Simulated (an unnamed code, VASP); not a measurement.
**One calculation of SrAl2H2, two programs**

INCAR

```
SYSTEM = SrAl2H2
  PREC = Accurate
  ENCUT = 500
  EDIFF = 1E-6
  ISMEAR = 0
  SIGMA = 0.1
  LREAL = .False.
  LASPH = .True.
  NELM = 120
  ALGO = Normal
  ISIF = 2
  LWAVE = .False.
  LCHARG = .False.
  GGA = PS
  NBANDS = 17
  GGA_COMPAT = .False.
```

File KPOINTS:

```
regular mesh
0
Gamma
  9 9 8
  0 0 0
```

File POSCAR:

```
SrAl2H2
1.0
    4.5211718351      0.0000000000      0.0000000000
   -2.2605859176      3.9154496641      0.0000000000
    0.0000000000      0.0000000000      4.7671039813
Sr Al H
1 2 2
Direct
    0.0000000000      0.0000000000      0.0000000000
    0.3333333333      0.6666666667      0.4592165765
    0.6666666667      0.3333333333      0.5407834235
    0.3333333333      0.6666666667      0.1029242737
    0.6666666667      0.3333333333      0.8970757263
```

Input for the unnamed code:

```yaml
crystal:
  lattice:
    - [4.5211718351, 0.0, 0.0]
    - [-2.2605859176, 3.9154496641, 0.0]
    - [0.0, 0.0, 4.7671039813]
  atoms:
    - { symbol: Sr, position: [0.0, 0.0, 0.0] }
    - { symbol: Al, position: [0.3333333333, 0.6666666667, 0.4592165765] }
    - { symbol: Al, position: [0.6666666667, 0.3333333333, 0.5407834235] }
    - { symbol: H, position: [0.3333333333, 0.6666666667, 0.1029242737] }
    - { symbol: H, position: [0.6666666667, 0.3333333333, 0.8970757263] }
kpoints:
  mp_grid: { grid: [9, 9, 8] }
hamiltonian:
  xc: pbesol
scf:
  occupations: { method: gaussian, width: 0.1 }
output:
  forces: true
  eigenvalues: true
  stress: true
```

Alike in both runs: task single point; functional PBEsol; k mesh 9 × 9 × 8; occupations gaussian, width 0.1 eV; no spin polarisation.

|  | VASP | unnamed code |
| --- | --- | --- |
| version | VASP 6.6.1 | unnamed code |
| potentials or method | VASP PAW PBE potentials, release 64 (Sr_sv, Al, H) | scalar-relativistic, plane waves, PAW |
| plane-wave cutoff (eV) | 500 | 420 |
| valence electrons in the cell | 18 | 18 |

The unnamed code gave:

- gap on the k mesh at the Fermi level (eV): none
- pressure (GPa): -1.4
- traceless stress, the component that is largest in VASP (GPa): 0.22
- rms of the force components (eV/Å): 0.110

Question: Which values does VASP return?

Answer: gap on the k mesh at the Fermi level (eV): none; pressure (GPa): -1.3; traceless stress, the component that is largest in VASP (GPa): 0.22; rms of the force components (eV/Å): 0.110.

VASP's potentials were made for PBE, not for PBEsol. Atom by atom the forces differ by 0.000 eV/Å (rms over components). A gap of «none» marks a metal or a gap that the smearing closes.

How long it took:

- unnamed code: 6.2 s of wall time on 1 thread of an Intel Xeon Platinum 8259CL (Skylake/Cascade Lake), started by `dft run input.yaml --threads 1 --pin off --max-ram 2560MiB --backend cpu --events-out ev --progress --plain --runs-dir out`.

Each run was timed once on a shared host, so it is rough. A run may also have computed things that aren't shown. The unnamed code was a development build. These times show the scale of the cost.
